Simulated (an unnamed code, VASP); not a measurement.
Si: VASP beside the unnamed code

The input INCAR:

```
PREC = Accurate
ENCUT = 520
EDIFF = 1E-6
ISMEAR = 0
SIGMA = 0.15
LREAL = False
LASPH = True
NELM = 80
ALGO = Normal
ISIF = 2
LWAVE = False
LCHARG = True
GGA = CA
LELF = True
LVHAR = True
NBANDS = 16
```

KPOINTS

```
Automatic mesh
0
Gamma
  16 16 16
```

File POSCAR:

```
Si
1.0
    0.0000000000      2.5645696507      4.8896110532
    2.3559581317      0.0000000000      4.8896110532
    2.3559581317      2.5645696507      0.0000000000
Si
4
Direct
    0.7297169282      0.2702830718      0.7297169282
    0.2702830718      0.7297169282      0.2702830718
    0.7744251954      0.7744251954      0.2255748046
    0.2255748046      0.2255748046      0.7744251954
```

Input for the unnamed code:

```yaml
crystal:
  lattice:
    - [0.0, 2.5645696507, 4.8896110532]
    - [2.3559581317, 0.0, 4.8896110532]
    - [2.3559581317, 2.5645696507, 0.0]
  atoms:
    - { symbol: Si, position: [0.7297169282, 0.2702830718, 0.7297169282] }
    - { symbol: Si, position: [0.2702830718, 0.7297169282, 0.2702830718] }
    - { symbol: Si, position: [0.7744251954, 0.7744251954, 0.2255748046] }
    - { symbol: Si, position: [0.2255748046, 0.2255748046, 0.7744251954] }
basis:
  ecutwfc: 420
kpoints:
  mp_grid: { grid: [16, 16, 16] }
hamiltonian:
  xc: lda
scf:
  occupations: { method: gaussian, width: 0.15 }
output:
  forces: true
  stress: true
  eigenvalues: true
```

Alike in both runs: task single point; functional LDA; k mesh 16 × 16 × 16; occupations gaussian, width 0.15 eV; no spin polarisation.

|  | VASP | unnamed code |
| --- | --- | --- |
| version | VASP 6.6.1 | unnamed code |
| potentials or method | VASP PAW LDA potentials, release 64 (Si) | scalar-relativistic, plane waves, PAW |
| plane-wave cutoff (eV) | 520 | 420 |
| valence electrons in the cell | 16 | 16 |

|  | VASP | unnamed code | unnamed code less VASP |
| --- | --- | --- | --- |
| gap on the k mesh at the Fermi level (eV) | none | none | - |
| pressure (GPa) | 1.7 | 1.6 | -0.08 |
| traceless stress, the component that is largest in VASP (GPa) | -7.96 | -7.92 | +0.038 |
| rms of the force components (eV/Å) | 0.156 | 0.156 | -0.0009 |

LDA's correlation is that of Perdew and Zunger in VASP and of Perdew and Wang (1992) in the unnamed code. Atom by atom the forces differ by 0.001 eV/Å (rms over components). A gap of «none» marks a metal or a gap that the smearing closes.

Run times:

|  | VASP | unnamed code |
| --- | --- | --- |
| wall time | not given | 28 s |
| run on | 1 core | 1 thread |
| processor | Intel Xeon Platinum 8375C (Ice Lake) | Intel Xeon Platinum 8259CL (Skylake/Cascade Lake) |
| launch command | `mpirun -np 1 vasp_std > vasp.out` | `dft run input.yaml --threads 1 --pin off --max-ram 2560MiB --backend cpu --events-out ev --progress --plain --runs-dir out` |

Each run was timed once on a host shared with other jobs, which can slow it. A run may also have computed things that aren't shown. The unnamed code was a development build. These times show the scale of the cost.
